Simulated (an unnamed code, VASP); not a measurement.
# Two plane-wave programs on Sb

```xyz
1
Lattice="-1.5420 1.5420 2.9460 1.5420 -1.5420 2.9460 1.5420 1.5420 -2.9460" Properties=species:S:1:pos:R:3 pbc="T T T"
Sb    0.0000    0.0000    0.0000
```

Alike in both runs: task relaxation of cell and atoms; functional r2SCAN; k mesh 26 × 26 × 26; occupations gaussian, width 0.1 eV; no spin polarisation.

|  | VASP | unnamed code |
| --- | --- | --- |
| version | VASP 6.6.1 | unnamed code |
| potentials or method | VASP PAW PBE potentials, release 64 (Sb) | scalar-relativistic, plane waves, PAW |
| plane-wave cutoff (eV) | 550 | 500 |
| valence electrons in the cell | 5 | 15 |

```csv
,VASP,unnamed code,unnamed code less VASP
"gap on the k mesh at the Fermi level, each at its own relaxed structure (eV)",none,none,-
relaxed volume (Å³/atom),28.16,28.22,+0.056
relaxed length of the cell vector where the two differ most in proportion (Å),3.662,3.669,+0.0077
```

VASP's potentials were made for PBE, not for r2SCAN. A gap of «none» marks a metal or a gap that the smearing closes. VASP's potentials hold 5 valence electrons a cell and the unnamed code's 15, so a difference there can come from the potentials and not from the codes.

Neither program's run includes spin-orbit coupling.
